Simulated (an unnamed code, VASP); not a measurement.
Two plane-wave programs on Li3B2H9

```
Li B H
1.0
     4.30091    0.00000    0.00000
    -2.15046    3.72470    0.00000
     0.00000    0.00000    5.29205
Li B H
3 2 9
Direct
  0.33333 0.66667 0.80609
  0.66667 0.33333 0.19391
  0.00000 0.00000 0.50000
  0.33333 0.66667 0.29581
  0.66667 0.33333 0.70419
  0.81892 0.63784 0.82157
  0.36216 0.18108 0.82157
  0.81892 0.18108 0.82157
  0.18108 0.36216 0.17843
  0.63784 0.81892 0.17843
  0.18108 0.81892 0.17843
  0.50000 0.00000 0.50000
  0.00000 0.50000 0.50000
  0.50000 0.50000 0.50000
```

Alike in both runs: functional PBE; k mesh 12 × 12 × 8; occupations gaussian, width 0.1 eV; no spin polarisation.

The unnamed code relaxed the structure, and its values are those at the end. VASP's run is a single point on that final structure, the one shown.

```csv
,VASP,unnamed code
version,VASP 6.6.1,unnamed code
potentials or method,"VASP PAW PBE potentials, release 64 (Li_sv, B, H)","scalar-relativistic, plane waves, PAW"
plane-wave cutoff (eV),520,420
valence electrons in the cell,24,24
```

The unnamed code gave:

| Property | Result |
| --- | --- |
| gap on the k mesh at the Fermi level (eV) | none |
| rms of the force components (eV/Å) | 0.002 |

What did VASP give for the same quantities?

gap on the k mesh at the Fermi level (eV): none; rms of the force components (eV/Å): 0.006.

A gap of «none» marks a metal or a gap that the smearing closes. With one functional, cell and mesh, what is left measures potentials, basis and numerics.

Noted on VASP's run: the cutoff is under 1.25 times that of the potentials, so the pressure is a little rough.

Time and hardware:

|  | unnamed code | VASP |
| --- | --- | --- |
| wall time | 90 s | not given |
| run on | 1 thread | 1 core |
| processor | Intel Xeon at 2.7 GHz | Intel Xeon 6975P-C (Granite Rapids) |
| launch command | `dft run input.yaml --threads 1 --pin off --max-ram 2560MiB --backend cpu --events-out ev --progress --plain --runs-dir out` | `mpirun -np 1 vasp_std > vasp.out` |

Each time is that of a single run on a shared host, so it is rough. The unnamed code's time covers its whole relaxation, of 7 steps. The unnamed code was a development build. These times show the scale of the cost.
